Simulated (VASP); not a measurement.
A run of VASP 6.6.1 is set up as follows.

File INCAR:

```
SYSTEM = Al2O3
PREC     = Accurate       ! precision mode
ENCUT    = 600            ! plane-wave cutoff, eV
EDIFF    = 1E-6           ! SCF threshold, eV
ISMEAR   = 0              ! smearing method
SIGMA    = 0.05           ! smearing width, eV
LREAL    = .FALSE.        ! projectors in reciprocal space
LASPH    = .TRUE.         ! aspherical terms in the spheres
NELM     = 120            ! most SCF steps
ALGO     = Normal         ! electronic algorithm
ISIF     = 2              ! what is computed and relaxed
LWAVE    = .FALSE.        ! write WAVECAR
LCHARG   = .FALSE.        ! write CHGCAR
GGA      = PE             ! functional
NBANDS   = 35             ! bands
GGA_COMPAT= .FALSE.
```

File KPOINTS:

```
regular mesh
0
G
  6 6 6
  0 0 0
```

Contents of POSCAR:

```
Al2O3
1.0
    2.4040892946      1.3880016014      4.3737619151
   -2.4040892946      1.3880016014      4.3737619151
    0.0000000000     -2.7760032028      4.3737619151
Al O
4 6
Direct
    0.8436178736      0.8450799446      0.8519143586
    0.6548932082      0.6564041683      0.6480904467
    0.1563821264      0.1549200554      0.1480856414
    0.3451067918      0.3435958317      0.3519095533
    0.0583232424      0.4418131671      0.7499498237
    0.7655469667      0.0371218220      0.4206121437
    0.4628099739      0.7345032097      0.0793196509
    0.9416767576      0.5581868329      0.2500501763
    0.2344530333      0.9628781780      0.5793878563
    0.5371900261      0.2654967903      0.9206803491
```

Potentials or basis: VASP PAW PBE potentials, release 64 (Al, O).

Command:

```bash
$ cat potpaw_PBE.64/Al/POTCAR potpaw_PBE.64/O/POTCAR > POTCAR
$ mpirun -np 1 vasp_std > vasp.out
```

Estimate the band gap on the k mesh.

5.72 eV.

Predict the largest force.

1.474 eV/Å.

Stress tensor (GPa, compression positive):
```
 1.30 -0.01  0.00
-0.01 -3.47  1.29
 0.00  1.29  4.96
```

Caveat: the cell differs from its parent crystal (atoms displaced along several vibrational modes); the stress differs along the axes, from -3 to 5 GPa; forces of over 1 eV/Å act on the atoms, so gaps and moduli don't describe the material at rest.

Timing: the PBE single point behind this (10 atoms in its input) took 4.3 min on one MPI rank of virtual AMD Turin. The host was shared with other jobs.
